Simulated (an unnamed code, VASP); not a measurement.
## One calculation of CaSe, two programs

```
CELL_PARAMETERS angstrom
0.00000 2.70847 3.52101
2.70847 0.00000 3.52101
2.70847 2.70847 0.00000
ATOMIC_POSITIONS crystal
Ca 0.00000 0.00000 0.00000
Se 0.50000 0.50000 0.50000
```

Alike in both runs: task single point; functional LDA; k mesh 10 × 10 × 10; occupations gaussian, width 0.05 eV; no spin polarisation.

|  | VASP | unnamed code |
| --- | --- | --- |
| version | VASP 6.6.1 | unnamed code |
| potentials or method | VASP PAW LDA potentials, release 64 (Ca_sv, Se) | scalar-relativistic, plane waves, PAW |
| plane-wave cutoff (eV) | 520 | 420 |
| valence electrons in the cell | 16 | 26 |

VASP gave:

* gap on the k mesh at the Fermi level (eV): 1.75
* least direct gap on the mesh (eV): 1.84
* pressure (GPa): 4.4
* traceless stress, the component that is largest in VASP (GPa): -11.71

**Question.** What did the unnamed code give for the same quantities?

**Answer.** gap on the k mesh at the Fermi level (eV): 1.78; least direct gap on the mesh (eV): 1.85; pressure (GPa): 4.1; traceless stress, the component that is largest in VASP (GPa): -11.41.

LDA's correlation is that of Perdew and Zunger in VASP and of Perdew and Wang (1992) in the unnamed code. VASP's potentials hold 16 valence electrons a cell and the unnamed code's 26, so a difference there can come from the potentials and not from the codes.

How long it took:

|  | VASP | unnamed code |
| --- | --- | --- |
| wall time | not given | 2.5 s |
| run on | 1 core | 1 thread |
| processor | Intel Xeon 6975P-C (Granite Rapids) | not recorded |
| launch command | `mpirun -np 1 vasp_std > vasp.out` | `dft run input.yaml --threads 1 --pin off --max-ram 1228MiB --backend cpu --events-out ev --progress --plain --runs-dir out` |

Each time is that of a single run on a shared host, so it is rough. A time includes anything else that the run computed. The unnamed code was a development build. These times show the scale of the cost.
